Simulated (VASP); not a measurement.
Here is a VASP 6.6.1 calculation.

Contents of INCAR:

```
PREC = Accurate
ENCUT = 500
EDIFF = 1E-6
ISMEAR = 1
SIGMA = 0.15
LREAL = False
LASPH = True
NELM = 120
ALGO = Normal
ISIF = 2
LWAVE = False
LCHARG = True
LELF = True
LVHAR = True
NBANDS = 15
GGA_COMPAT = False
```

The input KPOINTS:

```
regular mesh
0
Gamma
  8 8 8
```

File POSCAR:

```
YSb
1.0
    0.0000000000      3.0950000000      3.0950000000
    3.0950000000      0.0000000000      3.0950000000
    3.0950000000      3.0950000000      0.0000000000
Y Sb
1 1
Direct
    0.5000000000      0.5000000000      0.5000000000
    0.0000000000      0.0000000000      0.0000000000
```

Potentials or basis: VASP PAW LDA potentials, release 64 (Y_sv, Sb).

Command:

```console
$ cat potpaw_LDA.64/Y_sv/POTCAR potpaw_LDA.64/Sb/POTCAR > POTCAR
$ mpirun -np 1 vasp_std > vasp.out
```

Task: What does it give for the pressure?

Result: -3.7 GPa.

Task: Estimate the band gap on the k mesh.

Result: Zero (bands 8 and 9 overlap by 1.21 eV).

Caveat: the cell stands under tension; spin-orbit coupling is left out, which moves the levels of the heavy elements.

The LDA single point behind this (2 atoms in its input) took 30 s of wall time on one MPI rank of Intel Xeon 8481C. The host was shared, so the time is rough.
